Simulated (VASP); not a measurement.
Here is a VASP 6.6.1 calculation.

Contents of INCAR:

```
SYSTEM = B16As15
PREC     = Accurate       ! precision mode
ENCUT    = 420            ! plane-wave cutoff, eV
EDIFF    = 1E-6           ! SCF threshold, eV
ISMEAR   = -1             ! smearing method
SIGMA    = 0.01           ! smearing width, eV
LREAL    = Auto         
LASPH    = .True.         ! aspherical terms in the spheres
NELM     = 200            ! most SCF steps
ALGO     = Normal         ! electronic algorithm
ISIF     = 2              ! what is computed and relaxed
LWAVE    = .False.        ! write WAVECAR
LCHARG   = .False.        ! write CHGCAR
ISPIN    = 2              ! spin polarisation
MAGMOM   = 0.03 0.04 0.03 0.16 0 0 0.03 0.03 0.02 0.03 0.07 0.03 0.03 0.12 0.13 0.03 0 0.01 0.01 0 0.02 0 0.02 0 0 0 0.01 0.01 0.02 0.01 0.01 ! initial moments
LORBIT   = 11             ! projections on sites
NUPDOWN  = 2.0            ! fixed moment
GGA      = PE             ! functional
NBANDS   = 86             ! bands
NELECT   = 120.0        
GGA_COMPAT= .False.
```

KPOINTS

```
Automatic mesh
0
Gamma
  1 1 1
  0 0 0
```

POSCAR

```
B16As15
1.0
   -4.8093417967      4.8093417967     -4.8093417967
    4.8093417967      4.8093417967      4.8093417967
    4.8093417967     -4.8093417967     -4.8093417967
B As
16 15
Direct
    0.0028921797      0.0004116017      0.7517809336
   -0.0020991610      0.2475532892      0.4997452513
    0.0044696060      0.5014521627      0.2527490374
    0.0375994268      0.7870244647      0.0380141132
    0.2532401805      0.0024475188      0.5037172189
    0.2523018034      0.2522403495      0.2528786755
    0.2487542299      0.4997953217      0.0021533325
    0.2503621813      0.7522074976      0.7523000923
    0.5024452954     -0.0001963255      0.2505941731
    0.5014881510      0.2514298352      0.0004975072
    0.4611839245      0.4993769994      0.7505177218
    0.5006411306      0.7486892585      0.5011256992
    0.7511536342     -0.0013491649      0.0024097754
    0.7510060554      0.2129058898      0.7505013368
    0.7505496121      0.4998161103      0.4641856915
    0.7504135948      0.7503120025      0.2496394303
   -0.0031296734     -0.0002785294     -0.0014761208
    0.0028013750      0.2515954195      0.7507459307
    0.0014448625      0.4985843905      0.5020276049
   -0.0038149429      0.7471472268      0.2504001077
    0.2472844321     -0.0026897079      0.7491880208
    0.2485289219      0.2475986056      0.4985259992
    0.2484703271      0.4986103406      0.2491200871
    0.2502123662      0.7475390065     -0.0004766297
    0.4966414567     -0.0012036783      0.4980073708
    0.4958670062      0.2462685667      0.2497310161
    0.4999351918      0.4997172982      0.0023391791
    0.5001146851      0.7511727768      0.7504264184
    0.7494176616      0.0006753441      0.2516771497
    0.7481959535      0.2503796140      0.0016288119
    0.7485747489      0.7516700727      0.5021543402
```

Potentials or basis: VASP PAW PBE potentials, release 64 (B, As).

Run with:

```sh
$ cat potpaw_PBE.64/B/POTCAR potpaw_PBE.64/As/POTCAR > POTCAR
$ mpirun -np 1 vasp_gam > vasp.out
```

(1) Estimate the largest force.

Results:

(1) 0.558 eV/Å.

Caveat: the k points lie up to 0.92 Å⁻¹ apart, too coarse for converged energies, forces and pressures; the cell carries a net charge on a neutralising background, which shifts energy and pressure; the moment is held away from its start; the total moment is fixed, so each spin has its own Fermi level and the state may be an excited one.

The PBE single point behind this (31 atoms in its input) took 3.2 min on one MPI rank of Intel Xeon 8481C. The host was shared with other jobs, which can slow a run.
